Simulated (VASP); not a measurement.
Wanted: the native input for a VASP 6.6.1 run.

```yaml
Task: single point
Functional: r2SCAN
Potentials_or_basis: VASP PAW PBE potentials, release 64 (B, As)
Cutoff: 520 eV
k_mesh: 10 × 10 × 10
Occupations: gaussian, width 0.05 eV
Spin: no spin polarisation
Dipole_correction: no
Further_INCAR_settings: ALGO = Normal; EDIFF = 1e-06; NBANDS = 11
```

The system is BAs.

```
B As
1.0
     0.00000    2.39192    2.58327
     2.39192    0.00000    2.58327
     2.39192    2.39192    0.00000
B As
1 1
Direct
  0.00000 0.00000 0.00000
  0.75000 0.75000 0.75000
```

This cell differs from its parent crystal: strain +0.000 along x and y, +0.080 along z.

One way to write it, as run:

POSCAR

```
BAs
1.0
    0.0000000000      2.3919171962      2.5832705719
    2.3919171962      0.0000000000      2.5832705719
    2.3919171962      2.3919171962      0.0000000000
B As
1 1
Direct
    0.0000000000      0.0000000000      0.0000000000
    0.7500000000      0.7500000000      0.7500000000
```

INCAR.step1

```
PREC = Accurate
ENCUT = 520
ISMEAR = 0
SIGMA = 0.05
LREAL = F
LASPH = T
NELM = 100
NBANDS = 11
GGA = PE
ALGO = Normal
EDIFF = 1E-4
LWAVE = T
LCHARG = F
```

INCAR.step2

```
PREC = Accurate
ENCUT = 520
EDIFF = 1E-6
ISMEAR = 0
SIGMA = 0.05
LREAL = F
LASPH = T
NELM = 100
ALGO = Normal
ISIF = 2
LWAVE = F
LCHARG = F
METAGGA = R2SCAN
LMIXTAU = T
NBANDS = 11
ISTART = 1
```

KPOINTS

```
Automatic mesh
0
Gamma
  10 10 10
```

Potentials or basis: VASP PAW PBE potentials, release 64 (B, As).

The run is started by

```bash
$ cat potpaw_PBE.64/B/POTCAR potpaw_PBE.64/As/POTCAR > POTCAR
$ cp INCAR.step1 INCAR
$ mpirun -np 1 vasp_std > vasp.out
$ cp INCAR.step2 INCAR
$ mpirun -np 1 vasp_std > vasp.out
```

It gave:

| Quantity | Value |
| --- | --- |
| Pressure | -9.1 GPa |
| Band gap on the k mesh | 0.87 eV (least direct gap 2.94 eV) |

Caveat: the cell differs from its parent crystal (strain +0.000 along x and y, +0.080 along z); the stress differs along the axes, from -21 to -3 GPa; the PAW data sets were made with another functional, which shifts forces and pressure a little.

It took 2 min on 1 thread of AMD EPYC 7R13 Processor (Zen 3), with other jobs on the host, peak memory 0.16 GiB.
